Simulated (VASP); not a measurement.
Write the native input for VASP 6.6.1 that does the following.

```yaml
Task: relaxation of cell and atoms
Functional: PBE
Potentials_or_basis: VASP PAW PBE potentials, release 64 (Ag)
Cutoff: 600 eV
k_mesh: 8 × 8 × 11
Occupations: fermi-dirac, width 0.05 eV
Spin: no spin polarisation
Target_pressure: -1.8 GPa
Dipole_correction: no
Further_INCAR_settings: ALGO = Normal; EDIFF = 1e-06; IBRION = 2; EDIFFG = -0.005; NSW = 32; ISIF = 3
```

The structure of Ag lies in POSCAR:

```
Ag
1.0
    4.7625696152      0.0000000000      0.0000000000
   -2.3812848076      4.1245062740      0.0000000000
    0.0000000000      0.0000000000      2.8493012481
Ag
3
Direct
    0.0000000000      0.0000000000      0.0000000000
    0.3333333333      0.6666666667      0.5000000000
    0.6666666667      0.3333333333      0.5000000000
```

This isn't the form of Ag at room conditions, which is fcc.

The input as run:

INCAR

```
SYSTEM = Ag
  ALGO = Normal
  EDIFF = 1E-6
  EDIFFG = -0.005
  ENCUT = 600
  GGA = PE
  IBRION = 2
  ISIF = 3
  ISMEAR = -1
  LASPH = .True.
  LCHARG = .False.
  LREAL = .False.
  LWAVE = .False.
  NELM = 60
  NSW = 32
  PREC = Accurate
  PSTRESS = -18.0
  SIGMA = 0.05
```

KPOINTS

```
k-points
0
Gamma
  8 8 11
  0 0 0
```

Potentials or basis: VASP PAW PBE potentials, release 64 (Ag).

Run with:

```bash
$ cat potpaw_PBE.64/Ag/POTCAR > POTCAR
$ mpirun -np 1 vasp_std > vasp.out
```

It gave:

- Relaxed volume: 18.62 Å³/atom
- Relaxed cell: a = 4.759 Å, b = 4.759 Å, c = 2.848 Å, α = 90.00°, β = 90.00°, γ = 120.00°
- Space group after relaxing (to 0.1 Å): P6/mmm (No. 191)
- Energy change on relaxing (the run minimises the enthalpy): -0.4 meV/atom
- Ionic steps: 2
- Pressure after relaxing: -1.8 GPa
- Band gap on the k mesh: zero (an odd number of electrons rules out a gap without spin polarisation)

Caveat: the cell is relaxed towards a set pressure, so the run minimises the enthalpy, not the energy.

Wall time 120 s on 1 thread of Oxide Virtual Turin-like Processor, on a shared host, peak memory 0.19 GiB.
